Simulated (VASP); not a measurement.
InP:

```
CELL_PARAMETERS angstrom
0.00000 2.95379 2.95379
2.95379 0.00000 2.95379
2.95379 2.95379 0.00000
ATOMIC_POSITIONS crystal
In 0.00000 0.00000 0.00000
P 0.25000 0.25000 0.25000
```

Base run:

| Property | Result |
| --- | --- |
| Program | VASP 6.6.1 |
| Functional | PBE |
| Potentials or basis | VASP PAW PBE potentials, release 64 (In_d, P) |
| Cutoff | 500 eV |
| k mesh | 8 × 8 × 8 |
| Occupations | gaussian, width 0.01 eV |
| Spin | no spin polarisation |

Its results: band gap on the k mesh 0.58 eV, direct; pressure 1.6 GPa.

**Question.** After a change of settings the same cell gave: band gap on the k mesh 0.37 eV, direct; pressure 2.9 GPa. Which change was it?
A. functional from PBE to PBEsol; k mesh from 8 × 8 × 8 to 4 × 4 × 4
B. functional from PBE to PBEsol; k mesh from 8 × 8 × 8 to 2 × 2 × 2
C. functional from PBE to r2SCAN; cutoff from 500 eV to 550 eV; k mesh from 8 × 8 × 8 to 4 × 4 × 4

**Answer.** B.

Caveats: some runs use coarse meshes; spin-orbit coupling is left out, which moves the levels of the heavy elements; the PAW data sets were made with another functional, which shifts forces and pressure a little (some runs).

Wall time of the runs with 2 atoms in the input: PBEsol single point (2 runs), 11 to 14 s each; PBE single point, 40 s; r2SCAN single point, 54 s. They ran on one MPI rank of Intel Xeon 8259CL. Launch command: `mpirun -np 1 vasp_std > vasp.out`. Each time covers all that its run computed. The hosts were shared with other jobs.
